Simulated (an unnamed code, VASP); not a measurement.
# One calculation of LaHg2, two programs

The input INCAR:

```
PREC = Accurate
ENCUT = 520
EDIFF = 1E-8
ISMEAR = -1
SIGMA = 0.08
LREAL = F
LASPH = T
NELM = 60
ALGO = Normal
ISIF = 2
LWAVE = F
LCHARG = F
GGA = CA
LEFG = T
NBANDS = 24
```

The input KPOINTS:

```
Automatic mesh
0
Gamma
  8 8 9
```

File POSCAR:

```
LaHg2
1.0
    4.9908336714      0.0000000000      0.0000000000
   -2.4954168357      4.3221887455      0.0000000000
    0.0000000000      0.0000000000      3.6641066628
La Hg
1 2
Direct
    0.0000000000      0.0000000000      0.0000000000
    0.3333333333      0.6666666667      0.5000000000
    0.6666666667      0.3333333333      0.5000000000
```

Input for the unnamed code:

```yaml
crystal:
  lattice:
    - [4.9908336714, 0.0, 0.0]
    - [-2.4954168357, 4.3221887455, 0.0]
    - [0.0, 0.0, 3.6641066628]
  atoms:
    - { symbol: La, position: [0.0, 0.0, 0.0] }
    - { symbol: Hg, position: [0.3333333333, 0.6666666667, 0.5] }
    - { symbol: Hg, position: [0.6666666667, 0.3333333333, 0.5] }
kpoints:
  mp_grid: { grid: [8, 8, 9] }
scf:
  occupations: { method: fermi_dirac, width: 0.08 }
hamiltonian:
  xc: lda
  pseudopotentials: { kind: paw }
output:
  forces: true
  stress: true
  eigenvalues: true
  efg: { contact_densities: true }
```

Change from the starting cell: volume scaled by 1.02, PAW files.

Alike in both runs: task electric field gradients; functional LDA; k mesh 8 × 8 × 9; occupations fermi-dirac, width 0.08 eV; no spin polarisation.

|  | VASP | unnamed code |
| --- | --- | --- |
| version | VASP 6.6.1 | unnamed code |
| potentials or method | VASP PAW LDA potentials, release 64 (La, Hg) | PAW with the unnamed code's default frozen-core files, scalar-relativistic |
| plane-wave cutoff (eV) | 520 | 420 |
| valence electrons in the cell | 35 | 51 |

VASP gave:

| Quantity | Value |
| --- | --- |
| pressure (GPa) | -3.8 |
| traceless stress, the component that is largest in VASP (GPa) | -0.45 |
| size of Vzz on the site where it differs most (V/Å²) | 305.2 |

Problem. Estimate the unnamed code's values.

Solution. Pressure (GPa): -4.2; traceless stress, the component that is largest in VASP (GPa): -0.20; size of Vzz on the site where it differs most (V/Å²): 271.9.

LDA's correlation is that of Perdew and Zunger in VASP and of Perdew and Wang (1992) in the unnamed code. VASP's potentials hold 35 valence electrons a cell and the unnamed code's 51, so a difference there can come from the potentials and not from the codes.

Neither program's run includes spin-orbit coupling.

Cost of the runs:

|  | unnamed code | VASP |
| --- | --- | --- |
| wall time | 5 s | not given |
| run on | 1 thread | 1 core |
| processor | Intel Xeon 6975P-C (Granite Rapids) | Intel Xeon 6975P-C (Granite Rapids) |
| launch command | `dft run input.yaml --threads 1 --pin off --max-ram 4096MiB --backend cpu --events-out ev --progress --plain --runs-dir out` | `mpirun -np 1 vasp_std > vasp.out` |

Each run was timed once on a host shared with other jobs, which can slow it. A time includes anything else that the run computed. The unnamed code was a development build.
